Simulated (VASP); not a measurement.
# ErSb2 (C222) in VASP: single point with PBE

Aim: the single point of ErSb2 with PBE.

All numbers are computed with VASP 6.6.1; they aren't measurements. Logs are shortened: lines on timing, memory, paths and dates and some standing lists are left out, and cuts for length are marked.

## Step 1: The cell of the first run

Symmetry: C222, No. 21, orthorhombic system. Conventional cell: a = 3.539 Å, b = 6.298 Å, c = 7.605 Å, α = 90.00°, β = 90.00°, γ = 90.00°. Within 4.0 Å of Er (site symmetry 222) lie 8 Sb at 3.04 to 3.94 Å and 6 Er at 3.54 to 3.61 Å. Within 4.2 Å of Sb (site symmetry 2) lie 4 Er at 3.04 to 3.94 Å and 10 Sb at 3.23 to 4.15 Å.

## Step 2: Single point, PBE, collinear spin, ferromagnetic start

Contents of INCAR:

```
SYSTEM = ErSb2
  PREC = Accurate
  ENCUT = 600
  EDIFF = 1E-6
  ISMEAR = 1
  SIGMA = 0.05
  LREAL = .FALSE.
  LASPH = .TRUE.
  NELM = 200
  ALGO = Normal
  ISIF = 2
  LWAVE = .FALSE.
  LCHARG = .FALSE.
  ISPIN = 2
  MAGMOM = 3 0 0
  LORBIT = 11
  LMAXMIX = 6
  GGA = PE
  NBANDS = 27
  GGA_COMPAT = .FALSE.
```

Contents of KPOINTS:

```
regular mesh
0
G
  7 7 3
  0 0 0
```

Contents of POSCAR:

```
ErSb2
1.0
    1.7696540000     -3.1488370000      0.0000000000
    1.7696540000      3.1488370000      0.0000000000
    0.0000000000      0.0000000000      7.6046280000
Er Sb
1 2
Direct
    0.0000000000      0.0000000000      0.0000000000
    0.0000000000      0.5000000000      0.3219810000
    0.5000000000      0.0000000000      0.6780190000
```

Potentials or basis: VASP PAW PBE potentials, release 64 (Er, Sb).

Started as:

```console
> cat potpaw_PBE.64/Er/POTCAR potpaw_PBE.64/Sb/POTCAR > POTCAR
> mpirun -np 1 vasp_std > vasp.out
```

OUTCAR:

```text
SYSTEM = ErSb2
   PREC = Accurate
   ENCUT = 600
   EDIFF = 1E-6
   ISMEAR = 1
   LREAL = .FALSE.
   LASPH = .TRUE.
   NELM = 200
   ISIF = 2
   ISPIN = 2
   LORBIT = 11
   GGA = PE

 ion  position               nearest neighbor table
   1  0.000  0.000  0.000-   2 3.04   3 3.04   2 3.04   3 3.04
   2  0.000  0.500  0.322-   1 3.04   1 3.04   3 3.23   3 3.23
   3  0.500  0.000  0.678-   1 3.04   1 3.04   2 3.23   2 3.23

  LATTYP: Found a base centered orthorhombic cell.
 ALAT       =     3.5393080000
 B/A-ratio  =     1.7793517829
 C/A-ratio  =     2.1486200127

  Lattice vectors:

 A1 = (   1.7696540000,  -3.1488370000,   0.0000000000)
 A2 = (   1.7696540000,   3.1488370000,   0.0000000000)
 A3 = (   0.0000000000,   0.0000000000,   7.6046280000)

Analysis of symmetry for initial positions (statically):
=====================================================================
 Subroutine PRICEL returns:
 Original cell was already a primitive cell.

 Routine SETGRP: Setting up the symmetry group for a
 base centered orthorhombic supercell.

 Subroutine GETGRP returns: Found  4 space group operations
 (whereof  4 operations were pure point group operations)
 out of a pool of  8 trial point group operations.

The static configuration has the point symmetry D_2 .

Analysis of symmetry for dynamics (positions and initial velocities):
=====================================================================
 Subroutine PRICEL returns:
 Original cell was already a primitive cell.

 Routine SETGRP: Setting up the symmetry group for a
 base centered orthorhombic supercell.

 Subroutine GETGRP returns: Found  4 space group operations
 (whereof  4 operations were pure point group operations)
 out of a pool of  8 trial point group operations.

The dynamic configuration has the point symmetry D_2 .

Analysis of structural, dynamic, and magnetic symmetry:
=====================================================================
 Subroutine PRICEL returns:
 Original cell was already a primitive cell.

 Routine SETGRP: Setting up the symmetry group for a
 base centered orthorhombic supercell.

 Subroutine GETGRP returns: Found  4 space group operations
 (whereof  4 operations were pure point group operations)
 out of a pool of  8 trial point group operations.

The overall configuration has the point symmetry D_2 .

 Subroutine INISYM returns: Found  4 space group operations
[... 124 lines left out ...]
   GGA     = PE    functional components
   LHFCALC =     F    Hartree Fock is set to
   AEXX    =    0.0000 exact exchange contribution
   IVDW    =     0    specifies the selected vdW correction
   LEPSILON=     F    determine dielectric tensor
   LRPA    =     F    only Hartree local field effects (RPA)
 spin polarized calculation
 Methfessel and Paxton  Order N= 1 SIGMA  =   0.05
  energy-cutoff  :      600.00
  volume of cell :       84.75
 maximum number of plane-waves:      2859
 NGX is ok and might be reduce to    30
   NGX = 15   NGY = 15   NGZ = 31

 number of electron      31.9999997 magnetization       2.5112796

 Free energy of the ion-electron system (eV)
  ---------------------------------------------------
  ext. energy  EPLUGINS =         0.00000000
  ---------------------------------------------------
  free energy    TOTEN  =       -13.90043122 eV

  energy without entropy =      -13.89955517  energy(sigma->0) =      -13.90013920

 E-fermi :   6.0280     XC(G=0): -10.1616

 val. band max:        6.0277939447   @ k =  -0.2857   0.1429   0.3333
 cond. band min:       6.0287761534   @ k =  -0.1429   0.1429   0.0000
 fundamental gap:      0.0009822087
 Fermi energy:         6.0280039622

 spin component 1

 k-point     1 :       0.0000    0.0000    0.0000
  band No.  band energies     occupation
      1     -43.4744      1.00000
      2     -17.5890      1.00000
      3     -17.4055      1.00000
      4     -17.3251      1.00000
      5      -5.4925      1.00000
      6      -3.4241      1.00000
[... 709 lines left out ...]
     26      13.3367      0.00000
     27      14.0389      0.00000

 [... further k-points ...]

 spin component 2

 k-point     1 :       0.0000    0.0000    0.0000
  band No.  band energies     occupation
      1     -42.3515      1.00000
      2     -16.8359      1.00000
      3     -16.5757      1.00000
      4     -16.5270      1.00000
      5      -5.5038      1.00000
      6      -3.4193      1.00000
[... 709 lines left out ...]
     26      13.4141      0.00000
     27      14.1219      0.00000

 [... further k-points ...]

------------------------ aborting loop because EDIFF is reached ----------------------------------------

  FORCE on cell =-STRESS in cart. coord.  units (eV):
  Direction    XX          YY          ZZ          XY          YZ          ZX
  --------------------------------------------------------------------------------------
  -------------------------------------------------------------------------------------
  Total       -0.1340429      0.5744170      0.9725998      0.0000000      0.0000000      0.0000000
  in kB       -2.5340073     10.8590387     18.3864662      0.0000000      0.0000000      0.0000000
  external PRESSURE =       8.9038325 kB  Pullay stress =       0.0000000 kB

 VOLUME and BASIS-vectors are now :
 -----------------------------------------------------------------------------
  energy-cutoff  :      600.00
  volume of cell :       84.75
      direct lattice vectors                 reciprocal lattice vectors
     1.769654000 -3.148837000  0.000000000     0.282541107 -0.158788785  0.000000000
     1.769654000  3.148837000  0.000000000     0.282541107  0.158788785  0.000000000
     0.000000000  0.000000000  7.604628000     0.000000000  0.000000000  0.131498871

 POSITION                                       TOTAL-FORCE (eV/Angst)
 -----------------------------------------------------------------------------------
      0.00000      0.00000      0.00000         0.000000     -0.000000      0.000000
      0.88483      1.57442      2.44855        -0.000000      0.000000      0.156785
      0.88483     -1.57442      5.15608         0.000000      0.000000     -0.156785
 -----------------------------------------------------------------------------------
    total drift:                                0.000000     -0.000000      0.000000

  FREE ENERGIE OF THE ION-ELECTRON SYSTEM (eV)
  ---------------------------------------------------
  free  energy   TOTEN  =       -13.9004312162 eV

  energy  without entropy=      -13.8995551660  energy(sigma->0) =      -13.90013920

 total charge

# of ion       s       p       d       f       tot
--------------------------------------------------
    1        2.098   5.778   0.468  11.312  19.656
    2        1.209   1.132   0.032   0.000   2.373
    3        1.209   1.132   0.032   0.000   2.373
--------------------------------------------------
tot          4.517   8.042   0.532  11.312  24.403

 magnetization (x)

# of ion       s       p       d       f       tot
--------------------------------------------------
    1        0.002  -0.019   0.035   2.487   2.505
    2       -0.001  -0.013  -0.000   0.000  -0.014
    3       -0.001  -0.013  -0.000   0.000  -0.014
--------------------------------------------------
tot          0.000  -0.045   0.035   2.487   2.477
```

OSZICAR:

```text
N       E                     dE             d eps       ncg     rms          rms(c)
DAV:   1     0.232549357495E+03    0.23255E+03   -0.11547E+04  5098   0.597E+03
DAV:   2     0.352578189779E+02   -0.19729E+03   -0.17832E+03  5416   0.680E+02
[... 13 lines left out ...]
DAV:  66    -0.139003869353E+02   -0.12220E-04   -0.83176E-06  4778   0.133E-01    0.310E-01
DAV:  67    -0.139004070264E+02   -0.20091E-04   -0.19241E-05  5889   0.302E-01    0.197E-01
DAV:  68    -0.139004243466E+02   -0.17320E-04   -0.53192E-05  5520   0.541E-01    0.691E-02
DAV:  69    -0.139004297080E+02   -0.53614E-05   -0.23489E-05  6487   0.241E-01    0.533E-02
DAV:  70    -0.139004312401E+02   -0.15321E-05   -0.42094E-06  3601   0.525E-02    0.430E-02
DAV:  71    -0.139004312162E+02    0.23906E-07   -0.30847E-06  2972   0.145E-01
   1 F= -.13900431E+02 E0= -.13900139E+02  d E =-.876050E-03  mag=     2.5113
```

It took 25 min on 1 thread of Intel Xeon 8259CL, shared host; peak memory 0.39 GiB.

Results:

* Free energy: -13.9004 eV
* Pressure: 0.9 GPa
* Largest force: 0.157 eV/Å
* Net moment: 2.51 μB per cell
* Site moments: Er +2.50; Sb -0.01 μB
* Valence electrons inside the program's atomic spheres: Er 19.66; Sb 2.37

Forces on the atoms (eV/Å):
```
Er   0.000  0.000  0.000
Sb   0.000  0.000  0.157
Sb   0.000  0.000 -0.157
```

Caveat: the magnetic or orbital state may not be the lowest; spin-orbit coupling is left out, which moves the levels of the heavy elements; semilocal functionals describe open f shells poorly, which spoils levels, moments and volumes. The state reached can hang on the start; a lower one may exist.
